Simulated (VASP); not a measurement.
Set up this calculation in VASP 6.6.1, as the native input.

- Task: single point
- Functional: LDA
- Potentials or basis: VASP PAW LDA potentials, release 64 (Tc_pv, Re)
- Cutoff: 600 eV
- k mesh: 12 × 12 × 7
- Occupations: fermi-dirac, width 0.1 eV
- Spin: no spin polarisation
- Dipole correction: no
- Further INCAR settings: ALGO = Normal; EDIFF = 1e-06; NBANDS = 17

The structure of ReTc lies in POSCAR:

```
ReTc
1.0
    2.7242604853      0.0000000029      0.0000000000
   -1.3621302451      2.3592787853      0.0000000000
    0.0000000000      0.0000000000      4.3795695725
Tc Re
1 1
Direct
    0.0000000000      0.0000000000      0.0000000000
    0.3333333333      0.6666666667      0.5000000000
```

These files were run (other wordings do the same):

INCAR

```
PREC = Accurate
ENCUT = 600
EDIFF = 1E-6
ISMEAR = -1
SIGMA = 0.1
LREAL = False
LASPH = True
NELM = 120
ALGO = Normal
ISIF = 2
LWAVE = False
LCHARG = True
LELF = True
LVHAR = True
NBANDS = 17
GGA_COMPAT = False
```

KPOINTS

```
Automatic mesh
0
Gamma
  12 12 7
```

Potentials or basis: VASP PAW LDA potentials, release 64 (Tc_pv, Re).

The run is started by

```bash
$ cat potpaw_LDA.64/Tc_pv/POTCAR potpaw_LDA.64/Re/POTCAR > POTCAR
$ mpirun -np 1 vasp_std > vasp.out
```

It gave:

```yaml
Pressure: 1.1 GPa
Band_gap_on_the_k_mesh: zero (bands 10 and 11 overlap by 3.56 eV)
```

Caveat: spin-orbit coupling is left out, which moves the levels of the heavy elements.

It took 38 s on 1 thread of Intel(R) Xeon(R) Processor (Emerald Rapids), on a shared host, peak memory 0.18 GiB.
